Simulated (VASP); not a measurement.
Runs of VASP 6.6.1 on FeSb. The structure is that of space group P6_3/mmc (No. 194), or close to it. The cells are those of the table. 

```csv
spin,cell,gap on the mesh (eV),pressure (GPa),moment (μB)
"collinear, ferromagnetic start","a = 3.800, b = 3.800, c = 4.802 Å, angles 90.0, 90.0, 120.0°, 4 atoms",none,14.2,1.47
off,"a = 3.977, b = 3.977, c = 5.025 Å, angles 90.0, 90.0, 120.0°, 4 atoms",none,(a),-
off,"a = 4.314, b = 4.314, c = 5.451 Å, angles 90.0, 90.0, 120.0°, 4 atoms",none,-24.0,-
off,"a = 4.140, b = 4.140, c = 5.231 Å, angles 90.0, 90.0, 120.0°, 4 atoms",none,-19.7,-
off,"a = 4.216, b = 4.216, c = 5.327 Å, angles 90.0, 90.0, 120.0°, 4 atoms",none,-22.2,-
"collinear, ferromagnetic start","a = 3.705, b = 3.705, c = 4.682 Å, angles 90.0, 90.0, 120.0°, 4 atoms",none,(c),(b)
off,"a = 3.705, b = 3.705, c = 4.682 Å, angles 90.0, 90.0, 120.0°, 4 atoms",none,33.6,-
off,"a = 3.891, b = 3.891, c = 4.916 Å, angles 90.0, 90.0, 120.0°, 4 atoms",none,-0.4,-
```

Alike in all rows: task single point; level LDA; potentials or basis VASP PAW LDA potentials, release 64 (Fe, Sb); k mesh 8 × 8 × 6; cutoff (eV) 520; smearing fermi-dirac 0.1 eV.

Question: Fill in the values left out.

Answer: (a) -9.6; (b) 1.14; (c) 34.2.

Caveats: spin-orbit coupling is left out, which moves the levels of the heavy elements; the cell stands under tension (at least some runs); the cell stands under pressure (at least some runs); the run started ferromagnetic, and an antiferromagnetic order may lie lower in energy (at least some runs).

A k mesh can miss the band edges, and the runs leave out spin-orbit coupling on Sb.

A gap of «none» marks levels without a gap at the run's occupations.

Time and hardware: 8 timed runs behind this (LDA single point; inputs of 4 atoms) took 68 s to 2.5 min of wall time each (median 90 s), on one MPI rank of Intel Xeon Platinum 8175M (Skylake/Cascade Lake). Launch command: `mpirun -np 1 vasp_std > vasp.out`. The hosts were shared, so the times are rough.
